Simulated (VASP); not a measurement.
## MnO: single point with PBE+U

The system is MnO.

```
Mn O
1.0
     0.00000    2.22200    2.22200
     2.22200    0.00000    2.22200
     2.22200    2.22200    0.00000
Mn O
1 1
Cartesian
  0.0000 0.0000 0.0000
  2.2220 2.2220 2.2220
```

* Program: VASP 6.6.1
* Task: single point
* Functional: PBE
* Potentials or basis: VASP PAW PBE potentials, release 64 (Mn_pv, O)
* Cutoff: 600 eV
* k mesh: 12 × 12 × 12
* Occupations: gaussian, width 0.05 eV
* Spin: collinear spin, ferromagnetic start
* Starting moments: [4.66, 0.0] μB
* Hubbard terms: Mn d U = 1.9 eV

```
Pressure                                              : 6.4 GPa
Band gap on the k mesh                                : zero (filled and empty bands overlap)
Net moment                                            : 5.00 μB per cell
Site moments                                          : Mn +4.56; O +0.20 μB
Valence electrons inside the program's atomic spheres : Mn 11.35; O 5.00
```

Levels at points of the mesh, in eV from the Fermi level:
Spin up:
| k point | band 8 | band 9 | band 10 | band 11 | band 12 | band 13 | band 14 | band 15 | band 16 | band 17 |
| --- | --- | --- | --- | --- | --- | --- | --- | --- | --- | --- |
| (0.00, 0.00, 0.00) | -3.39 | -3.39 | -3.38 | -3.38 | -3.38 | -0.31 | 14.11 | 16.20 | 16.20 | 16.20 |
| (0.50, 0.00, 0.00) | -2.98 | -2.98 | -2.36 | -0.05 | -0.05 | 3.66 | 7.97 | 12.05 | 12.05 | 18.43 |
| (0.50, 0.50, 0.00) | -4.45 | -2.99 | -2.72 | -2.72 | -2.59 | 5.17 | 8.10 | 10.25 | 13.88 | 13.88 |
Spin down:
```csv
k point,band 5,band 6,band 7,band 8,band 9,band 10
"(0.00, 0.00, 0.00)",-3.00,-3.00,-3.00,1.10,1.85,1.85
"(0.50, 0.00, 0.00)",-7.01,-4.36,-4.36,3.01,3.17,3.17
"(0.50, 0.50, 0.00)",-6.11,-4.00,-4.00,0.12,3.07,3.21
```

Eigenvalues of the final occupation matrices:
```
    site  spin  trace               eigenvalues
site 1 d     1   4.74  0.93 0.93 0.93 0.97 0.97
site 1 d     2   0.24  0.02 0.02 0.02 0.09 0.09
```

Run time: 3 min on 1 thread of Intel Xeon 8481C, with other jobs on the host, peak memory 0.21 GiB.

Caveat: the cell stands under pressure; a cell with one magnetic atom can't hold antiferromagnetic order, which such compounds often take. The state reached can hang on the start; a lower one may exist.
